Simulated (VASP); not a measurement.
Wanted: the native input for a VASP 6.6.1 run.

```
Task                   : single point
Functional             : PBE
Potentials or basis    : VASP PAW PBE potentials, release 64 (Ti_sv, Al)
Cutoff                 : 520 eV
k mesh                 : 18 × 18 × 10
Occupations            : gaussian, width 0.15 eV
Spin                   : no spin polarisation
Dipole correction      : no
Further INCAR settings : ALGO = Fast; EDIFF = 1e-07; NBANDS = 14
```

The structure of TiAl lies in POSCAR:

```
TiAl
1.0
    2.9050249394      0.0000000000      0.0000000000
   -1.4525124697      2.5158253962      0.0000000000
    0.0000000000      0.0000000000      4.6871662066
Ti Al
1 1
Direct
    0.0000000000      0.0000000000      0.0225539627
    0.3333333333      0.6666666667      0.4599878068
```

This cell differs from its parent crystal: atoms displaced along a vibrational mode, the cell strained.

These files were run (other wordings do the same):

INCAR

```
SYSTEM = TiAl
PREC     = Accurate       ! precision mode
ENCUT    = 520            ! plane-wave cutoff, eV
EDIFF    = 1E-7           ! SCF threshold, eV
ISMEAR   = 0              ! smearing method
SIGMA    = 0.15           ! smearing width, eV
LREAL    = .FALSE.        ! projectors in reciprocal space
LASPH    = .TRUE.         ! aspherical terms in the spheres
NELM     = 80             ! most SCF steps
ALGO     = Fast           ! electronic algorithm
ISIF     = 2              ! what is computed and relaxed
LWAVE    = .FALSE.        ! write WAVECAR
LCHARG   = .FALSE.        ! write CHGCAR
GGA      = PE             ! functional
NBANDS   = 14             ! bands
```

KPOINTS

```
Automatic mesh
0
G
  18 18 10
  0 0 0
```

Potentials or basis: VASP PAW PBE potentials, release 64 (Ti_sv, Al).

Command:

```sh
$ cat potpaw_PBE.64/Ti_sv/POTCAR potpaw_PBE.64/Al/POTCAR > POTCAR
$ mpirun -np 1 vasp_std > vasp.out
```

Results of the run:

- Pressure: 1.3 GPa
- Largest force: 2.052 eV/Å
- Band gap on the k mesh: zero (an odd number of electrons rules out a gap without spin polarisation)

Caveat: the cell differs from its parent crystal (atoms displaced along a vibrational mode, the cell strained); forces of over 1 eV/Å act on the atoms, so gaps and moduli don't describe the material at rest.

Wall time 3.9 min on 1 thread of Intel(R) Xeon(R) Platinum 8488C (Sapphire Rapids), with other jobs on the host, peak memory 0.29 GiB.
